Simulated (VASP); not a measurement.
# Mn2ZnAs2 in VASP: further runs, part 2 of 2

VASP 6.6.1. Earlier steps stand in the parts before.

## Step 3: Single point, PBE

File INCAR:

```
PREC = Accurate ; ENCUT = 520
EDIFF = 1E-6 ; ISMEAR = 0
SIGMA = 0.059 ; LREAL = False
LASPH = True ; NELM = 80
ALGO = Normal ; ISIF = 2
LWAVE = False ; LCHARG = False
GGA = PE ; NBANDS = 32
```

File KPOINTS:

```
Automatic mesh
0
Gamma
  5 5 3
```

File POSCAR:

```
Mn2ZnAs2
1.0
    4.1552510000      0.0000000000      0.0000000000
   -2.0776250000      3.5985540000      0.0000000000
    0.0000000000      0.0000000000      6.6621870000
Mn As Zn
2 2 1
Direct
    0.3333000000      0.6667000000      0.3694400000
    0.6667000000      0.3333000000      0.6305600000
    0.3333000000      0.6667000000      0.7679300000
    0.6667000000      0.3333000000      0.2320700000
    0.0000000000      0.0000000000      0.0000000000
```

Potentials or basis: VASP PAW PBE potentials, release 64 (Mn_pv, As, Zn).

Launch:

```
> cat potpaw_PBE.64/Mn_pv/POTCAR potpaw_PBE.64/As/POTCAR potpaw_PBE.64/Zn/POTCAR > POTCAR
> mpirun -np 1 vasp_std > vasp.out
```

OUTCAR:

```text
PREC = Accurate
   ENCUT = 520
   EDIFF = 1E-6
   ISMEAR = 0
   LREAL = False
   LASPH = True
   NELM = 80
   ISIF = 2
   GGA = PE

 ion  position               nearest neighbor table
   1  0.333  0.667  0.369-   4 2.57   4 2.57   4 2.57   3 2.65   2 2.96   2 2.96   2 2.96
   2  0.667  0.333  0.631-   3 2.57   3 2.57   3 2.57   4 2.65   1 2.96   1 2.96   1 2.96
   3  0.333  0.667  0.768-   2 2.57   2 2.57   2 2.57   1 2.65   5 2.85   5 2.85   5 2.85
   4  0.667  0.333  0.232-   1 2.57   1 2.57   1 2.57   2 2.65   5 2.85   5 2.85   5 2.85
   5  0.000  0.000  0.000-   3 2.85   4 2.85   4 2.85   3 2.85   4 2.85   3 2.85

  LATTYP: Found a hexagonal cell.
 ALAT       =     4.1552510000
 C/A-ratio  =     1.6033175854

  Lattice vectors:

 A1 = (   4.1552510000,   0.0000000000,   0.0000000000)
 A2 = (  -2.0776250000,   3.5985540000,   0.0000000000)
 A3 = (   0.0000000000,   0.0000000000,   6.6621870000)

Analysis of symmetry for initial positions (statically):
=====================================================================
 Subroutine PRICEL returns:
 Original cell was already a primitive cell.

 Routine SETGRP: Setting up the symmetry group for a
 hexagonal supercell.

 Subroutine GETGRP returns: Found  4 space group operations
 (whereof  4 operations were pure point group operations)
 out of a pool of 24 trial point group operations.

The static configuration has the point symmetry C_2h.

Analysis of symmetry for dynamics (positions and initial velocities):
=====================================================================
 Subroutine PRICEL returns:
 Original cell was already a primitive cell.

 Routine SETGRP: Setting up the symmetry group for a
 hexagonal supercell.

 Subroutine GETGRP returns: Found  4 space group operations
 (whereof  4 operations were pure point group operations)
 out of a pool of 24 trial point group operations.

The dynamic configuration has the point symmetry C_2h.

[... 121 lines left out ...]
   IMIX   =      4    mixing-type and parameters
     AMIX     =   0.40;   BMIX     =  1.00
     AMIX_MAG =   1.60;   BMIX_MAG =  1.00
  volume/ion in A,a.u.               =      19.92       134.45
  Fermi-wavevector in a.u.,A,eV,Ry     =   1.283437  2.425344 22.411658  1.647210
  Thomas-Fermi vector in A             =   2.415690
   LORBIT       =      0    0 simple, 1 ext, 2 COOP (PROOUT), +10 PAW based schemes
   GGA     = PE    functional components
   LHFCALC =     F    Hartree Fock is set to
   AEXX    =    0.0000 exact exchange contribution
   IVDW    =     0    specifies the selected vdW correction
   LEPSILON=     F    determine dielectric tensor
   LRPA    =     F    only Hartree local field effects (RPA)
 non-spin polarized calculation
 Gauss-broadening in eV      SIGMA  =   0.06
  energy-cutoff  :      520.00
  volume of cell :       99.62
 maximum number of plane-waves:      2707
   NGX = 15   NGY = 15   NGZ = 25

 number of electron      48.0000015 magnetization

 Free energy of the ion-electron system (eV)
  ---------------------------------------------------
  ext. energy  EPLUGINS =         0.00000000
  ---------------------------------------------------
  free energy    TOTEN  =       -25.64577912 eV

  energy without entropy =      -25.61991265  energy(sigma->0) =      -25.63284589

 E-fermi :   4.1710     XC(G=0): -10.3317

 val. band max:        4.1685429721   @ k =   0.0000   0.2000   0.3333
 cond. band min:       4.1811256067   @ k =   0.0000   0.0000   0.0000
 fundamental gap:      0.0125826346
 Fermi energy:         4.1709785603

 k-point     1 :       0.0000    0.0000    0.0000
  band No.  band energies     occupation
      1     -43.5904      2.00000
      2     -43.5904      2.00000
      3     -43.5651      2.00000
      4     -43.5651      2.00000
      5     -43.5033      2.00000
      6     -43.4773      2.00000
[... 829 lines left out ...]
     31       8.3532      0.00000
     32       8.7820      0.00000

------------------------ aborting loop because EDIFF is reached ----------------------------------------

  FORCE on cell =-STRESS in cart. coord.  units (eV):
  Direction    XX          YY          ZZ          XY          YZ          ZX
  --------------------------------------------------------------------------------------
  -------------------------------------------------------------------------------------
  Total      -10.1287899    -10.1276083    -11.9769280      0.0010271     -0.0011373      0.0019698
  in kB     -162.9018591   -162.8828551   -192.6255604      0.0165196     -0.0182917      0.0316803
  external PRESSURE =    -172.8034248 kB  Pullay stress =       0.0000000 kB

 VOLUME and BASIS-vectors are now :
 -----------------------------------------------------------------------------
  energy-cutoff  :      520.00
  volume of cell :       99.62
      direct lattice vectors                 reciprocal lattice vectors
     4.155251000  0.000000000  0.000000000     0.240659349  0.138944665  0.000000000
    -2.077625000  3.598554000  0.000000000     0.000000000  0.277889397  0.000000000
     0.000000000  0.000000000  6.662187000     0.000000000  0.000000000  0.150100860

 POSITION                                       TOTAL-FORCE (eV/Angst)
 -----------------------------------------------------------------------------------
     -0.00021      2.39916      2.46128         0.001446     -0.000835      0.919249
      2.07783      1.19940      4.20091        -0.001446      0.000835     -0.919249
     -0.00021      2.39916      5.11609         0.001237     -0.000714     -2.040465
      2.07783      1.19940      1.54609        -0.001237      0.000714      2.040465
      0.00000      0.00000      0.00000         0.000000      0.000000      0.000000
 -----------------------------------------------------------------------------------
    total drift:                               -0.000000      0.000000      0.000000

  FREE ENERGIE OF THE ION-ELECTRON SYSTEM (eV)
  ---------------------------------------------------
  free  energy   TOTEN  =       -25.6457791169 eV

  energy  without entropy=      -25.6199126545  energy(sigma->0) =      -25.63284589
```

It took 2.7 min on 1 thread of Intel Xeon 8259CL, shared host; peak memory 0.26 GiB.

Results:

```yaml
Free_energy: -25.6458 eV
Pressure: -17.3 GPa
Largest_force: 2.040 eV/Å
Band_gap_on_the_k_mesh: zero (bands 24 and 25 overlap by 0.17 eV)
```

Forces in eV/Å, atoms in the order of the input:
```
Mn   0.001 -0.001  0.919
Mn  -0.001  0.001 -0.919
As   0.001 -0.001 -2.040
As  -0.001  0.001  2.040
Zn   0.000  0.000  0.000
```

Stress tensor (GPa, compression positive):
```
-16.29   0.00   0.00
  0.00 -16.29   0.00
  0.00   0.00 -19.26
```

Caveat: the cell stands under tension; the run has no spin polarisation; forces of over 1 eV/Å act on the atoms, so gaps and moduli don't describe the material at rest.

## Step 4: Single point, LDA

File INCAR:

```
  ALGO = Normal
  EDIFF = 1E-6
  ENCUT = 520
  GGA = CA
  ISIF = 2
  ISMEAR = 0
  LASPH = T
  LCHARG = T
  LELF = T
  LREAL = F
  LVHAR = T
  LWAVE = F
  NBANDS = 32
  NELM = 60
  PREC = Accurate
  SIGMA = 0.059
```

File KPOINTS:

```
k-points
0
Gamma
  5 5 3
```

POSCAR is that of step 3.

Potentials or basis: VASP PAW LDA potentials, release 64 (Mn_pv, As, Zn).

Launch:

```
> cat potpaw_LDA.64/Mn_pv/POTCAR potpaw_LDA.64/As/POTCAR potpaw_LDA.64/Zn/POTCAR > POTCAR
> mpirun -np 1 vasp_std > vasp.out
```

It took 2 min on 1 thread of Intel Xeon 8259CL, shared host; peak memory 0.23 GiB.

The run converged. Its results:

* Free energy: -29.0881 eV
* Pressure: -23.0 GPa
* Largest force: 2.230 eV/Å
* Band gap on the k mesh: zero (bands 24 and 25 overlap by 0.18 eV)

Forces in eV/Å, atoms in the order of the input:
```
Mn   0.001 -0.001  0.972
Mn  -0.001  0.001 -0.972
As   0.001 -0.001 -2.230
As  -0.001  0.001  2.230
Zn   0.000  0.000  0.000
```

Stress tensor (GPa, compression positive):
```
-22.13   0.00   0.00
  0.00 -22.13   0.00
  0.00   0.00 -24.81
```

Levels at points of the mesh, in eV from the Fermi level:
```tsv
k point	band 20	band 21	band 22	band 23	band 24	band 25	band 26	band 27	band 28	band 29
(0.00, 0.00, 0.00)	-0.86	-0.85	0.02	0.02	0.02	0.45	1.66	1.79	1.79	1.80
```

Caveat: the cell stands under tension; the run has no spin polarisation; forces of over 1 eV/Å act on the atoms, so gaps and moduli don't describe the material at rest. Spin polarisation is off, so any magnetic state and its effect on volume and gap are missing.
